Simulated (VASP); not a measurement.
# HfZr3Se8 (P-3m1) in VASP: single point with PBE

Aim: the single point of HfZr3Se8 with PBE.

All numbers are computed with VASP 6.6.1; they aren't measurements. Logs are shortened: lines on timing, memory, paths and dates and some standing lists are left out, and cuts for length are marked.

## (1) The cell of the first run

It takes space group P-3m1 (No. 164, trigonal). Conventional cell: a = 7.584 Å, b = 7.584 Å, c = 6.921 Å, α = 90.00°, β = 90.00°, γ = 120.00°. Zr (site symmetry 2/m) has 6 Se at 2.70 to 2.71 Å within 3.6 Å. Hf (site symmetry -3m) has 6 Se at 2.69 Å within 3.5 Å. Within 3.5 Å of Se (site symmetry m) lie 1 Hf at 2.69 Å and 2 Zr at 2.71 Å. Se (site symmetry 3m) has 3 Zr at 2.70 Å within 3.6 Å.

## (2) Single point, PBE

INCAR reads:

```
  ALGO = Normal
  EDIFF = 1E-6
  ENCUT = 520
  GGA = PE
  ISIF = 2
  ISMEAR = 0
  LASPH = True
  LCHARG = False
  LREAL = False
  LWAVE = False
  NBANDS = 59
  NELM = 100
  PREC = Accurate
  SIGMA = 0.02
```

KPOINTS reads:

```
k-points
0
Gamma
  6 6 6
```

POSCAR reads:

```
HfZr3Se8
1.0
    7.5836549018     -0.0000000289      0.0000000000
   -3.7918274259      6.5676378129      0.0000000000
    0.0000000000      0.0000000000      6.9209960000
Zr Hf Se
3 1 8
Direct
    0.0000000000      0.5000000000      0.0000000000
    0.5000000000      0.0000000000      0.0000000000
    0.5000000000      0.5000000000      0.0000000000
    0.0000000000      0.0000000000      0.0000000000
    0.3311560000      0.1655780000      0.7715660000
    0.3333333333      0.6666666667      0.7709960000
    0.8344220000      0.1655780000      0.7715660000
    0.8344220000      0.6688440000      0.7715660000
    0.1655780000      0.3311560000      0.2284340000
    0.1655780000      0.8344220000      0.2284340000
    0.6666666667      0.3333333333      0.2290040000
    0.6688440000      0.8344220000      0.2284340000
```

Potentials or basis: VASP PAW PBE potentials, release 64 (Zr_sv, Hf_pv, Se).

Launch:

```
$ cat potpaw_PBE.64/Zr_sv/POTCAR potpaw_PBE.64/Hf_pv/POTCAR potpaw_PBE.64/Se/POTCAR > POTCAR
$ mpirun -np 1 vasp_std > vasp.out
```

OUTCAR:

```text
EDIFF = 1E-6
   ENCUT = 520
   GGA = PE
   ISIF = 2
   ISMEAR = 0
   LASPH = True
   LREAL = False
   NELM = 100
   PREC = Accurate

 ion  position               nearest neighbor table
   1  0.000  0.500  0.000-   6 2.70  11 2.70  10 2.71   7 2.71   8 2.71   9 2.71   2 3.79   2 3.79
                             4 3.79   4 3.79   3 3.79   3 3.79
   2  0.500  0.000  0.000-   6 2.70  11 2.70  10 2.71   7 2.71   5 2.71  12 2.71   1 3.79   1 3.79
                             3 3.79   3 3.79   4 3.79   4 3.79
   3  0.500  0.500  0.000-   6 2.70  11 2.70   5 2.71  12 2.71   8 2.71   9 2.71   4 3.79   4 3.79
                             2 3.79   2 3.79   1 3.79   1 3.79
   4  0.000  0.000  0.000-   8 2.69   9 2.69   5 2.69  12 2.69  10 2.69   7 2.69   3 3.79   3 3.79
                             1 3.79   1 3.79   2 3.79   2 3.79
   5  0.331  0.166  0.772-   4 2.69   3 2.71   2 2.71
   6  0.333  0.667  0.771-   2 2.70   1 2.70   3 2.70
   7  0.834  0.166  0.772-   4 2.69   1 2.71   2 2.71
   8  0.834  0.669  0.772-   4 2.69   3 2.71   1 2.71
   9  0.166  0.331  0.228-   4 2.69   3 2.71   1 2.71
  10  0.166  0.834  0.228-   4 2.69   1 2.71   2 2.71
  11  0.667  0.333  0.229-   2 2.70   1 2.70   3 2.70
  12  0.669  0.834  0.228-   4 2.69   3 2.71   2 2.71

  LATTYP: Found a hexagonal cell.
 ALAT       =     7.5836549018
 C/A-ratio  =     0.9126201139

  Lattice vectors:

 A1 = (   7.5836549018,  -0.0000000289,   0.0000000000)
 A2 = (  -3.7918274259,   6.5676378129,   0.0000000000)
 A3 = (   0.0000000000,   0.0000000000,   6.9209960000)

Analysis of symmetry for initial positions (statically):
=====================================================================
 Subroutine PRICEL returns:
 Original cell was already a primitive cell.

 Routine SETGRP: Setting up the symmetry group for a
 hexagonal supercell.

 Subroutine GETGRP returns: Found 12 space group operations
 (whereof 12 operations were pure point group operations)
 out of a pool of 24 trial point group operations.

The static configuration has the point symmetry D_3d.

Analysis of symmetry for dynamics (positions and initial velocities):
=====================================================================
 Subroutine PRICEL returns:
 Original cell was already a primitive cell.

 Routine SETGRP: Setting up the symmetry group for a
 hexagonal supercell.

 Subroutine GETGRP returns: Found 12 space group operations
 (whereof 12 operations were pure point group operations)
 out of a pool of 24 trial point group operations.

The dynamic configuration has the point symmetry D_3d.

 Subroutine INISYM returns: Found 12 space group operations
 (whereof 12 operations are pure point group operations),
 and found     1 'primitive' translations

----------------------------------------------------------------------------------------

                                     Primitive cell

  volume of cell :     344.7120

  direct lattice vectors                    reciprocal lattice vectors
     7.583654902 -0.000000029  0.000000000     0.131862541  0.076130873  0.000000000
    -3.791827426  6.567637813  0.000000000     0.000000001  0.152261746  0.000000000
     0.000000000  0.000000000  6.920996000     0.000000000  0.000000000  0.144487874

  length of vectors
     7.583654902  7.583654902  6.920996000     0.152261746  0.152261746  0.144487874

  position of ions in fractional coordinates (direct lattice)
     0.000000000  0.500000000  0.000000000
     0.500000000  1.000000000  0.000000000
     0.500000000  0.500000000  0.000000000
     0.000000000  0.000000000  0.000000000
     0.331156000  0.165578000  0.771566000
     0.333333333  0.666666667  0.770996000
     0.834422000  0.165578000  0.771566000
     0.834422000  0.668844000  0.771566000
     0.165578000  0.331156000  0.228434000
     0.165578000  0.834422000  0.228434000
     0.666666667  0.333333333  0.229004000
     0.668844000  0.834422000  0.228434000

  ion indices of the primitive-cell ions
   primitive index   ion index
                 1           1
                 2           2
                 3           3
                 4           4
                 5           5
                 6           6
                 7           7
                 8           8
                 9           9
                10          10
                11          11
                12          12

----------------------------------------------------------------------------------------

 KPOINTS: k-points

Automatic generation of k-mesh.
 Grid dimensions read from file:
 generate k-points for:    6    6    6

 Generating k-lattice:

  Cartesian coordinates                     Fractional coordinates (reciprocal lattice)
     0.021977090  0.012688479  0.000000000     0.166666667  0.000000000  0.000000000
     0.000000000  0.025376958  0.000000000    -0.000000000  0.166666667  0.000000000
     0.000000000  0.000000000  0.024081312     0.000000000  0.000000000  0.166666667

  Length of vectors
     0.025376958  0.025376958  0.024081312

  Shift w.r.t. Gamma in fractional coordinates (k-lattice)
     0.000000000  0.000000000  0.000000000

 Subroutine IBZKPT returns following result:
 ===========================================

 Found     34 irreducible k-points:

 Following reciprocal coordinates:
            Coordinates               Weight
  0.000000  0.000000  0.000000      1.000000
  0.166667  0.000000  0.000000      6.000000
  0.333333  0.000000  0.000000      6.000000
  0.500000  0.000000  0.000000      3.000000
  0.166667  0.166667  0.000000      6.000000
  0.333333  0.166667  0.000000     12.000000
[... 16 lines left out ...]
  0.500000  0.000000  0.333333      6.000000
  0.166667  0.166667  0.333333     12.000000
 [... further k-points ...]
   k-points           NKPTS =     34   k-points in BZ     NKDIM =     34   number of bands    NBANDS=     59
   number of dos      NEDOS =    301   number of ions     NIONS =     12
   total plane-waves  NPLWV = 169344
   dimension x,y,z NGX =    56 NGY =   56 NGZ =   54
   dimension x,y,z NGXF=   112 NGYF=  112 NGZF=  108
   ions per type =               3   1   8
   NGX,Y,Z   is equivalent  to a cutoff of  12.28, 12.28, 12.97 a.u.
   NGXF,Y,Z  is equivalent  to a cutoff of  24.55, 24.55, 25.94 a.u.
 SYSTEM =  unknown system
   PREC   = accura    normal or accurate (medium, high low for compatibility)
   ISTART =      0    job   : 0-new  1-cont  2-samecut
   ICHARG =      2    charge: 1-file 2-atom 10-const
   ISPIN  =      1    spin polarized calculation?
   LNONCOLLINEAR =      F non collinear calculations
   LSORBIT =      F    spin-orbit coupling
   LASPH  =      T    aspherical Exc in radial PAW
   ENCUT  =  520.0 eV  38.22 Ry    6.18 a.u.  14.10 14.10 12.87*2*pi/ulx,y,z
   NELM   =    100;   NELMIN=  2; NELMDL= -5     # of ELM steps
   EDIFF  = 0.1E-05   stopping-criterion for ELM
   LREAL  =      F    real-space projection
   EDIFFG = 0.1E-04   stopping-criterion for IOM
   NSW    =      0    number of steps for IOM
   IBRION =     -1    ionic relax: 0-MD 1-quasi-New 2-CG
   NFREE  =      0    steps in history (QN), initial steepest desc. (CG)
   ISIF   =      2    stress and relaxation
   ISYM   =      2    0-nonsym 1-usesym 2-fastsym
   POTIM  = 0.5000    time-step for ionic-motion
   TEBEG  =    0.0;   TEEND  =   0.0 temperature during run
   PSTRESS=    0.0 pullay stress
   NELECT =      94.0000    total number of electrons
   NUPDOWN=      -1.0000    fix difference up-down
   EMIN   =  10.00;   EMAX   =-10.00  energy-range for DOS
   EFERMI =   0.00;   METHOD = LEGACY
   ISMEAR =     0;   SIGMA  =   0.02  broadening in eV -4-tet -1-fermi 0-gaus
   EFERMI_NEDOS =   21; number of points for ismear=-14 and -15
   IALGO  =     38    algorithm
   IMIX   =      4    mixing-type and parameters
     AMIX     =   0.40;   BMIX     =  1.00
     AMIX_MAG =   1.60;   BMIX_MAG =  1.00
  volume/ion in A,a.u.               =      28.73       193.85
  Fermi-wavevector in a.u.,A,eV,Ry     =   1.061611  2.006154 15.334004  1.127018
  Thomas-Fermi vector in A             =   2.197033
   LORBIT       =      0    0 simple, 1 ext, 2 COOP (PROOUT), +10 PAW based schemes
   GGA     = PE    functional components
   LHFCALC =     F    Hartree Fock is set to
   AEXX    =    0.0000 exact exchange contribution
   IVDW    =     0    specifies the selected vdW correction
   LEPSILON=     F    determine dielectric tensor
   LRPA    =     F    only Hartree local field effects (RPA)
 non-spin polarized calculation
 Gauss-broadening in eV      SIGMA  =   0.02
  energy-cutoff  :      520.00
  volume of cell :      344.71
 maximum number of plane-waves:      9338
   NGX = 29   NGY = 29   NGZ = 25

 number of electron      94.0000001 magnetization

 Free energy of the ion-electron system (eV)
  ---------------------------------------------------
  ext. energy  EPLUGINS =         0.00000000
  ---------------------------------------------------
  free energy    TOTEN  =       -79.79018678 eV

  energy without entropy =      -79.79018678  energy(sigma->0) =      -79.79018678

 E-fermi :   3.1110     XC(G=0):  -8.8025

 val. band max:        2.8947893429   @ k =   0.0000   0.0000   0.0000
 cond. band min:       3.3053985732   @ k =   0.0000   0.0000   0.5000
 fundamental gap:      0.4106092303
 Fermi energy:         3.1110371926

 k-point     1 :       0.0000    0.0000    0.0000
  band No.  band energies     occupation
      1     -46.5963      2.00000
      2     -46.5873      2.00000
      3     -46.5873      2.00000
      4     -28.3509      2.00000
      5     -28.3509      2.00000
      6     -28.3410      2.00000
[... 51 lines left out ...]
     58       5.9941      0.00000
     59       5.9941      0.00000

 k-point     2 :       0.1667    0.0000    0.0000
  band No.  band energies     occupation
      1     -46.5957      2.00000
      2     -46.5879      2.00000
      3     -46.5873      2.00000
      4     -28.3509      2.00000
      5     -28.3508      2.00000
      6     -28.3410      2.00000
[... 1360 lines left out ...]
      3     -46.5873      2.00000
      4     -28.3508      2.00000
      5     -28.3505      2.00000
      6     -28.3410      2.00000
[... 51 lines left out ...]
     58       5.8878      0.00000
     59       5.9442      0.00000

 [... further k-points ...]
[... 5 lines left out ...]
  --------------------------------------------------------------------------------------
  -------------------------------------------------------------------------------------
  Total       -0.0502922     -0.0502922     -0.0600726      0.0000000      0.0000000     -0.0000000
  in kB       -0.2337516     -0.2337516     -0.2792096      0.0000000      0.0000000     -0.0000000
  external PRESSURE =      -0.2489043 kB  Pullay stress =       0.0000000 kB

 VOLUME and BASIS-vectors are now :
 -----------------------------------------------------------------------------
  energy-cutoff  :      520.00
  volume of cell :      344.71
      direct lattice vectors                 reciprocal lattice vectors
     7.583654902 -0.000000029  0.000000000     0.131862541  0.076130873  0.000000000
    -3.791827426  6.567637813  0.000000000     0.000000001  0.152261746  0.000000000
     0.000000000  0.000000000  6.920996000     0.000000000  0.000000000  0.144487874

 POSITION                                       TOTAL-FORCE (eV/Angst)
 -----------------------------------------------------------------------------------
     -1.89591      3.28382      0.00000         0.000000      0.000000      0.000000
      3.79183     -0.00000      0.00000         0.000000      0.000000      0.000000
      1.89591      3.28382      0.00000         0.000000      0.000000      0.000000
      0.00000      0.00000      0.00000         0.000000      0.000000      0.000000
      1.88353      1.08746      5.34001        -0.023914     -0.013807      0.009174
      0.00000      4.37843      5.33606         0.000000      0.000000     -0.012495
      5.70013      1.08746      5.34001         0.023914     -0.013807      0.009174
      3.79183      4.39273      5.34001         0.000000      0.027613      0.009174
      0.00000      2.17491      1.58099        -0.000000     -0.027613     -0.009174
     -1.90830      5.48018      1.58099        -0.023914      0.013807     -0.009174
      3.79183      2.18921      1.58494         0.000000      0.000000      0.012495
      1.90830      5.48018      1.58099         0.023914      0.013807     -0.009174
 -----------------------------------------------------------------------------------
    total drift:                               -0.000000      0.000000      0.000000

  FREE ENERGIE OF THE ION-ELECTRON SYSTEM (eV)
  ---------------------------------------------------
  free  energy   TOTEN  =       -79.7901867765 eV

  energy  without entropy=      -79.7901867765  energy(sigma->0) =      -79.79018678
```

Run time: 21 min. Hardware: 1 thread of Intel Xeon Platinum 8488C (Sapphire Rapids), shared host; peak memory 0.78 GiB.

What came out:

```yaml
Free_energy: -79.7902 eV
Pressure: 0.0 GPa
Largest_force: 0.029 eV/Å
Band_gap_on_the_k_mesh: 0.41 eV (least direct gap 0.45 eV)
```

Forces in eV/Å, atoms in the order of the input:
```
Zr   0.000  0.000  0.000
Zr   0.000  0.000  0.000
Zr   0.000  0.000  0.000
Hf   0.000  0.000  0.000
Se  -0.024 -0.014  0.009
Se   0.000  0.000 -0.012
Se   0.024 -0.014  0.009
Se   0.000  0.028  0.009
Se   0.000 -0.028 -0.009
Se  -0.024  0.014 -0.009
Se   0.000  0.000  0.012
Se   0.024  0.014 -0.009
```

Caveat: semilocal functionals underestimate gaps, and a narrow one can read as zero; spin-orbit coupling is left out, which moves the levels of the heavy elements; this functional lacks dispersion, which binds layers or chains, so the pressure and a relaxed spacing across them are unreliable. A k mesh can miss the band edges.
